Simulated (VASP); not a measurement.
# ZrTiN (P4/nmm) in VASP: further runs

ZrTiN is run at these levels: PBE; tasks: single point.

All numbers are computed with VASP 6.6.1; they aren't measurements. Logs are shortened: lines on timing, memory, paths and dates and some standing lists are left out, and cuts for length are marked.

## (1) The cell of the first run

Symmetry: P4/nmm, No. 129, tetragonal system. The conventional cell has a = 3.252 Å, b = 3.252 Å, c = 8.053 Å, α = 90.00°, β = 90.00°, γ = 90.00°. Zr (site symmetry 4mm) has 5 N at 2.27 to 2.30 Å within 3.0 Å. Within 2.7 Å of Ti (site symmetry 4mm) lie 1 N at 2.06 Å. N (site symmetry 4mm) has 1 Ti at 2.06 Å and 5 Zr at 2.27 to 2.30 Å within 2.7 Å.

## (2) Single point, PBE

INCAR reads:

```
SYSTEM = ZrTiN
ALGO = Normal ; EDIFF = 1E-7
ENCUT = 520 ; GGA = PE
ISIF = 2 ; ISMEAR = 0
LASPH = .TRUE. ; LCHARG = .FALSE.
LREAL = .FALSE. ; LWAVE = .FALSE.
NBANDS = 38 ; NELM = 80
PREC = Accurate ; SIGMA = 0.1
```

KPOINTS reads:

```
k-points
0
G
  6 6 2
  0 0 0
```

POSCAR reads:

```
ZrTiN
1.0
    3.2522567000      0.0000000000      0.0000000000
    0.0000000000      3.2522567000      0.0000000000
    0.0000000000      0.0000000000      8.0530003000
Zr Ti N
2 2 2
Direct
    0.0000000000      0.5000000000      0.6356320000
    0.5000000000      0.0000000000      0.3643680000
    0.0000000000      0.5000000000      0.0983080000
    0.5000000000      0.0000000000      0.9016920000
    0.0000000000      0.5000000000      0.3540270000
    0.5000000000      0.0000000000      0.6459730000
```

Potentials or basis: VASP PAW PBE potentials, release 64 (Zr_sv, Ti_sv, N).

On the command line:

```bash
$ cat potpaw_PBE.64/Zr_sv/POTCAR potpaw_PBE.64/Ti_sv/POTCAR potpaw_PBE.64/N/POTCAR > POTCAR
$ mpirun -np 1 vasp_std > vasp.out
```

OUTCAR:

```text
SYSTEM = ZrTiN
   EDIFF = 1E-7
   ENCUT = 520
   GGA = PE
   ISIF = 2
   ISMEAR = 0
   LASPH = .TRUE.
   LREAL = .FALSE.
   NELM = 80
   PREC = Accurate

 ion  position               nearest neighbor table
   1  0.000  0.500  0.636-   5 2.27   6 2.30   6 2.30   6 2.30   6 2.30   4 3.14   4 3.14   4 3.14
                             4 3.14   2 3.17   2 3.17   2 3.17   2 3.17
   2  0.500  0.000  0.364-   6 2.27   5 2.30   5 2.30   5 2.30   5 2.30   3 3.14   3 3.14   3 3.14
                             3 3.14   1 3.17   1 3.17   1 3.17   1 3.17
   3  0.000  0.500  0.098-   5 2.06   4 2.79   4 2.79   4 2.79   4 2.79   2 3.14   2 3.14   2 3.14
                             2 3.14
   4  0.500  0.000  0.902-   6 2.06   3 2.79   3 2.79   3 2.79   3 2.79   1 3.14   1 3.14   1 3.14
                             1 3.14
   5  0.000  0.500  0.354-   3 2.06   1 2.27   2 2.30   2 2.30   2 2.30   2 2.30
   6  0.500  0.000  0.646-   4 2.06   2 2.27   1 2.30   1 2.30   1 2.30   1 2.30

  LATTYP: Found a simple tetragonal cell.
 ALAT       =     3.2522567000
 C/A-ratio  =     2.4761268998

  Lattice vectors:

 A1 = (   3.2522567000,   0.0000000000,   0.0000000000)
 A2 = (   0.0000000000,   3.2522567000,   0.0000000000)
 A3 = (   0.0000000000,   0.0000000000,   8.0530003000)

Analysis of symmetry for initial positions (statically):
=====================================================================
 Subroutine PRICEL returns:
 Original cell was already a primitive cell.

 Routine SETGRP: Setting up the symmetry group for a
 simple tetragonal supercell.

 Subroutine GETGRP returns: Found 16 space group operations
 (whereof  8 operations were pure point group operations)
 out of a pool of 16 trial point group operations.

The static configuration has the point symmetry D_2d.
 The point group associated with its full space group is D_4h.

Analysis of symmetry for dynamics (positions and initial velocities):
=====================================================================
 Subroutine PRICEL returns:
 Original cell was already a primitive cell.

 Routine SETGRP: Setting up the symmetry group for a
 simple tetragonal supercell.

 Subroutine GETGRP returns: Found 16 space group operations
 (whereof  8 operations were pure point group operations)
 out of a pool of 16 trial point group operations.

The dynamic configuration has the point symmetry D_2d.
 The point group associated with its full space group is D_4h.

 Subroutine INISYM returns: Found 16 space group operations
 (whereof  8 operations are pure point group operations),
 and found     1 'primitive' translations

----------------------------------------------------------------------------------------

                                     Primitive cell

  volume of cell :      85.1780

  direct lattice vectors                    reciprocal lattice vectors
     3.252256700  0.000000000  0.000000000     0.307478804  0.000000000  0.000000000
     0.000000000  3.252256700  0.000000000     0.000000000  0.307478804  0.000000000
     0.000000000  0.000000000  8.053000300     0.000000000  0.000000000  0.124177321

  length of vectors
     3.252256700  3.252256700  8.053000300     0.307478804  0.307478804  0.124177321

  position of ions in fractional coordinates (direct lattice)
     0.000000000  0.500000000  0.635632000
     0.500000000  0.000000000  0.364368000
     0.000000000  0.500000000  0.098308000
     0.500000000  0.000000000  0.901692000
     0.000000000  0.500000000  0.354027000
     0.500000000  0.000000000  0.645973000

  ion indices of the primitive-cell ions
   primitive index   ion index
                 1           1
                 2           2
                 3           3
                 4           4
                 5           5
                 6           6

----------------------------------------------------------------------------------------

 KPOINTS: k-points

Automatic generation of k-mesh.
 Grid dimensions read from file:
 generate k-points for:    6    6    2

 Generating k-lattice:

  Cartesian coordinates                     Fractional coordinates (reciprocal lattice)
     0.051246467  0.000000000  0.000000000     0.166666667  0.000000000  0.000000000
     0.000000000  0.051246467  0.000000000     0.000000000  0.166666667  0.000000000
     0.000000000  0.000000000  0.062088660     0.000000000  0.000000000  0.500000000

  Length of vectors
     0.051246467  0.051246467  0.062088660

  Shift w.r.t. Gamma in fractional coordinates (k-lattice)
     0.000000000  0.000000000  0.000000000

 Subroutine IBZKPT returns following result:
 ===========================================

 Found     20 irreducible k-points:

 Following reciprocal coordinates:
            Coordinates               Weight
  0.000000  0.000000  0.000000      1.000000
  0.166667  0.000000  0.000000      4.000000
  0.333333  0.000000  0.000000      4.000000
  0.500000  0.000000  0.000000      2.000000
  0.166667  0.166667  0.000000      4.000000
  0.333333  0.166667  0.000000      8.000000
[... 12 lines left out ...]
  0.500000  0.333333  0.500000      4.000000
  0.500000  0.500000  0.500000      1.000000
   k-points           NKPTS =     20   k-points in BZ     NKDIM =     20   number of bands    NBANDS=     38
   number of dos      NEDOS =    301   number of ions     NIONS =      6
   total plane-waves  NPLWV =  34560
   dimension x,y,z NGX =    24 NGY =   24 NGZ =   60
   dimension x,y,z NGXF=    48 NGYF=   48 NGZF=  120
   ions per type =               2   2   2
   NGX,Y,Z   is equivalent  to a cutoff of  12.27, 12.27, 12.39 a.u.
   NGXF,Y,Z  is equivalent  to a cutoff of  24.54, 24.54, 24.77 a.u.
 SYSTEM =  ZrTiN
   PREC   = accura    normal or accurate (medium, high low for compatibility)
   ISTART =      0    job   : 0-new  1-cont  2-samecut
   ICHARG =      2    charge: 1-file 2-atom 10-const
   ISPIN  =      1    spin polarized calculation?
   LNONCOLLINEAR =      F non collinear calculations
   LSORBIT =      F    spin-orbit coupling
   LASPH  =      T    aspherical Exc in radial PAW
   ENCUT  =  520.0 eV  38.22 Ry    6.18 a.u.   6.05  6.05 14.97*2*pi/ulx,y,z
   NELM   =     80;   NELMIN=  2; NELMDL= -5     # of ELM steps
   EDIFF  = 0.1E-06   stopping-criterion for ELM
   LREAL  =      F    real-space projection
   EDIFFG = 0.1E-05   stopping-criterion for IOM
   NSW    =      0    number of steps for IOM
   IBRION =     -1    ionic relax: 0-MD 1-quasi-New 2-CG
   NFREE  =      0    steps in history (QN), initial steepest desc. (CG)
   ISIF   =      2    stress and relaxation
   ISYM   =      2    0-nonsym 1-usesym 2-fastsym
   POTIM  = 0.5000    time-step for ionic-motion
   TEBEG  =    0.0;   TEEND  =   0.0 temperature during run
   PSTRESS=    0.0 pullay stress
   NELECT =      58.0000    total number of electrons
   NUPDOWN=      -1.0000    fix difference up-down
   EMIN   =  10.00;   EMAX   =-10.00  energy-range for DOS
   EFERMI =   0.00;   METHOD = LEGACY
   ISMEAR =     0;   SIGMA  =   0.10  broadening in eV -4-tet -1-fermi 0-gaus
   EFERMI_NEDOS =   21; number of points for ismear=-14 and -15
   IALGO  =     38    algorithm
   IMIX   =      4    mixing-type and parameters
     AMIX     =   0.40;   BMIX     =  1.00
     AMIX_MAG =   1.60;   BMIX_MAG =  1.00
  volume/ion in A,a.u.               =      14.20        95.80
  Fermi-wavevector in a.u.,A,eV,Ry     =   1.440263  2.721702 28.223335  2.074357
  Thomas-Fermi vector in A             =   2.559026
   LORBIT       =      0    0 simple, 1 ext, 2 COOP (PROOUT), +10 PAW based schemes
   GGA     = PE    functional components
   LHFCALC =     F    Hartree Fock is set to
   AEXX    =    0.0000 exact exchange contribution
   IVDW    =     0    specifies the selected vdW correction
   LEPSILON=     F    determine dielectric tensor
   LRPA    =     F    only Hartree local field effects (RPA)
 non-spin polarized calculation
 Gauss-broadening in eV      SIGMA  =   0.10
  energy-cutoff  :      520.00
  volume of cell :       85.18
 maximum number of plane-waves:      2320
   NGX = 13   NGY = 13   NGZ = 29

 number of electron      58.0000010 magnetization

 Free energy of the ion-electron system (eV)
  ---------------------------------------------------
  ext. energy  EPLUGINS =         0.00000000
  ---------------------------------------------------
  free energy    TOTEN  =       -56.75032131 eV

  energy without entropy =      -56.73057210  energy(sigma->0) =      -56.74044670

 E-fermi :   9.7102     XC(G=0): -11.9410

 val. band max:        9.6850206404   @ k =   0.5000   0.5000   0.0000
 cond. band min:       9.7258344388   @ k =   0.3333   0.0000   0.0000
 fundamental gap:      0.0408137984
 Fermi energy:         9.7102335518

 k-point     1 :       0.0000    0.0000    0.0000
  band No.  band energies     occupation
      1     -46.9804      2.00000
      2     -46.8557      2.00000
      3     -39.4150      2.00000
      4     -39.2946      2.00000
      5     -23.3647      2.00000
      6     -23.2123      2.00000
[... 30 lines left out ...]
     37      12.1131      0.00000
     38      12.1133      0.00000

 k-point     2 :       0.1667    0.0000    0.0000
  band No.  band energies     occupation
      1     -46.9695      2.00000
      2     -46.8615      2.00000
      3     -39.3955      2.00000
      4     -39.2910      2.00000
      5     -23.3681      2.00000
      6     -23.2836      2.00000
[... 30 lines left out ...]
     37      12.4897      0.00000
     38      12.7278      0.00000

 k-point     3 :       0.3333    0.0000    0.0000
  band No.  band energies     occupation
      1     -46.9416      2.00000
      2     -46.8792      2.00000
      3     -39.3505      2.00000
      4     -39.2899      2.00000
      5     -23.3853      2.00000
      6     -23.3680      2.00000
[... 30 lines left out ...]
     37      12.5916      0.00000
     38      12.7373      0.00000

 k-point     4 :       0.5000    0.0000    0.0000
  band No.  band energies     occupation
      1     -46.9079      2.00000
      2     -46.9079      2.00000
      3     -39.3086      2.00000
      4     -39.3086      2.00000
      5     -23.4005      2.00000
      6     -23.4005      2.00000
[... 30 lines left out ...]
     37      13.0237      0.00000
     38      13.0237      0.00000
[... 539 lines left out ...]
      4     -39.2714      2.00000
      5     -23.3740      2.00000
      6     -23.3359      2.00000
[... 30 lines left out ...]
     37      13.1660      0.00000
     38      13.1844      0.00000

 k-point    19 :       0.5000    0.3333    0.5000
  band No.  band energies     occupation
      1     -46.9002      2.00000
      2     -46.9002      2.00000
      3     -39.2755      2.00000
      4     -39.2755      2.00000
      5     -23.3715      2.00000
      6     -23.3715      2.00000
[... 30 lines left out ...]
     37      13.1056      0.00000
     38      13.1056      0.00000

 k-point    20 :       0.5000    0.5000    0.5000
  band No.  band energies     occupation
      1     -46.8977      2.00000
      2     -46.8977      2.00000
      3     -39.2644      2.00000
      4     -39.2644      2.00000
      5     -23.3766      2.00000
      6     -23.3766      2.00000
[... 30 lines left out ...]
     37      12.7699      0.00000
     38      12.7699      0.00000

------------------------ aborting loop because EDIFF is reached ----------------------------------------

  FORCE on cell =-STRESS in cart. coord.  units (eV):
  Direction    XX          YY          ZZ          XY          YZ          ZX
  --------------------------------------------------------------------------------------
  -------------------------------------------------------------------------------------
  Total       -0.0050355     -0.0050355      0.0270782      0.0000000      0.0000000      0.0000000
  in kB       -0.0947174     -0.0947174      0.5093335      0.0000000      0.0000000      0.0000000
  external PRESSURE =       0.1066329 kB  Pullay stress =       0.0000000 kB

 VOLUME and BASIS-vectors are now :
 -----------------------------------------------------------------------------
  energy-cutoff  :      520.00
  volume of cell :       85.18
      direct lattice vectors                 reciprocal lattice vectors
     3.252256700  0.000000000  0.000000000     0.307478804  0.000000000  0.000000000
     0.000000000  3.252256700  0.000000000     0.000000000  0.307478804  0.000000000
     0.000000000  0.000000000  8.053000300     0.000000000  0.000000000  0.124177321

 POSITION                                       TOTAL-FORCE (eV/Angst)
 -----------------------------------------------------------------------------------
      0.00000      1.62613      5.11874         0.000000      0.000000      0.054040
      1.62613      0.00000      2.93426        -0.000000      0.000000     -0.054040
      0.00000      1.62613      0.79167         0.000000     -0.000000      0.082287
      1.62613      0.00000      7.26133        -0.000000      0.000000     -0.082287
      0.00000      1.62613      2.85098         0.000000     -0.000000     -0.039244
      1.62613      0.00000      5.20202        -0.000000      0.000000      0.039244
 -----------------------------------------------------------------------------------
    total drift:                                0.000000      0.000000      0.000000

  FREE ENERGIE OF THE ION-ELECTRON SYSTEM (eV)
  ---------------------------------------------------
  free  energy   TOTEN  =       -56.7503213062 eV

  energy  without entropy=      -56.7305721010  energy(sigma->0) =      -56.74044670
```

Run time: 34 s. Hardware: 1 thread of Intel Xeon Platinum 8559C (Emerald Rapids), shared host; peak memory 0.21 GiB.

What came out:

```
Free energy            : -56.7503 eV
Pressure               : 0.0 GPa
Largest force          : 0.082 eV/Å
Band gap on the k mesh : zero (band 29 reaches 10.20 eV, above the bottom of band 30 at 9.38 eV)
```

Forces on the atoms (eV/Å):
```
Zr   0.000  0.000  0.054
Zr   0.000  0.000 -0.054
Ti   0.000  0.000  0.082
Ti   0.000  0.000 -0.082
N    0.000  0.000 -0.039
N    0.000  0.000  0.039
```

Levels at points of the mesh, in eV from the Fermi level:
| k point | band 27 | band 28 | band 29 | band 30 | band 31 | band 32 |
| --- | --- | --- | --- | --- | --- | --- |
| (0.00, 0.00, 0.00) | -2.12 | -1.06 | -0.93 | 0.38 | 0.38 | 1.41 |
| (0.50, 0.00, 0.00) | -0.51 | -0.51 | 0.49 | 0.49 | 1.00 | 1.00 |
| (0.50, 0.50, 0.00) | -1.46 | -1.46 | -0.03 | -0.03 | 0.99 | 0.99 |
| (0.00, 0.00, 0.50) | -2.30 | -1.71 | -0.15 | 0.49 | 0.49 | 1.37 |
| (0.50, 0.00, 0.50) | -0.44 | -0.44 | 0.33 | 0.33 | 1.56 | 1.56 |
| (0.50, 0.50, 0.50) | -1.04 | -1.04 | -0.16 | -0.16 | 1.63 | 1.63 |

Caveat: the k points lie up to 0.39 Å⁻¹ apart.

## (3) Single point, PBE (volume scaled by 0.88, then relaxed in part)

INCAR reads:

```
SYSTEM = ZrTiN
PREC     = Accurate       ! precision mode
ENCUT    = 520            ! plane-wave cutoff, eV
EDIFF    = 1E-6           ! SCF threshold, eV
ISMEAR   = 0              ! smearing method
SIGMA    = 0.1            ! smearing width, eV
LREAL    = .FALSE.        ! projectors in reciprocal space
LASPH    = .TRUE.         ! aspherical terms in the spheres
NELM     = 100            ! most SCF steps
ALGO     = Normal         ! electronic algorithm
ISIF     = 2              ! what is computed and relaxed
LWAVE    = .FALSE.        ! write WAVECAR
LCHARG   = .FALSE.        ! write CHGCAR
GGA      = PE             ! functional
NBANDS   = 38             ! bands
```

KPOINTS reads:

```
Automatic mesh
0
G
  12 12 6
  0 0 0
```

POSCAR reads:

```
ZrTiN
1.0
    3.1447826417      0.0000000000      0.0000000000
    0.0000000000      3.1447826417      0.0000000000
    0.0000000000      0.0000000000      7.5792940110
Zr Ti N
2 2 2
Direct
    0.0000000000      0.5000000000      0.6443479246
    0.5000000000      0.0000000000      0.3556520754
    0.0000000000      0.5000000000      0.0897973472
    0.5000000000      0.0000000000      0.9102026528
    0.0000000000      0.5000000000      0.3541260120
    0.5000000000      0.0000000000      0.6458739880
```

Potentials or basis: VASP PAW PBE potentials, release 64 (Zr_sv, Ti_sv, N).

On the command line:

```bash
$ cat potpaw_PBE.64/Zr_sv/POTCAR potpaw_PBE.64/Ti_sv/POTCAR potpaw_PBE.64/N/POTCAR > POTCAR
$ mpirun -np 1 vasp_std > vasp.out
```

Wall time 3.5 min (1 thread of Intel Xeon 6975P-C, shared host); peak memory 0.38 GiB.

It converged, with:

- Free energy: -55.9105 eV
- Pressure: 28.4 GPa
- Largest force: 0.038 eV/Å
- Band gap on the k mesh: zero (band 29 reaches 11.58 eV, above the bottom of band 30 at 10.53 eV)

Forces on the atoms (eV/Å):
```
Zr   0.000  0.000  0.025
Zr   0.000  0.000 -0.025
Ti   0.000  0.000 -0.038
Ti   0.000  0.000  0.038
N    0.000  0.000  0.007
N    0.000  0.000 -0.007
```

Levels at points of the mesh, in eV from the Fermi level:
```
           k point  band 26  band 27  band 28  band 29  band 30  band 31  band 32  band 33
(0.00, 0.00, 0.00)    -3.03    -2.31    -1.37    -1.34     0.51     0.51     1.30     2.32
(0.50, 0.00, 0.00)    -1.79    -0.58    -0.58     0.30     0.30     1.58     1.58     2.66
(0.50, 0.50, 0.00)    -2.37    -1.59    -1.59     0.22     0.22     0.65     0.65     3.37
(0.00, 0.00, 0.50)    -2.83    -2.32    -2.30    -0.35     0.51     0.51     1.35     1.64
(0.50, 0.00, 0.50)    -1.88    -0.29    -0.29     0.11     0.11     2.33     2.33     3.26
(0.50, 0.50, 0.50)    -2.56    -1.03    -1.03     0.07     0.07     1.43     1.43     3.53
```

(Continued in part 2 of 2.)
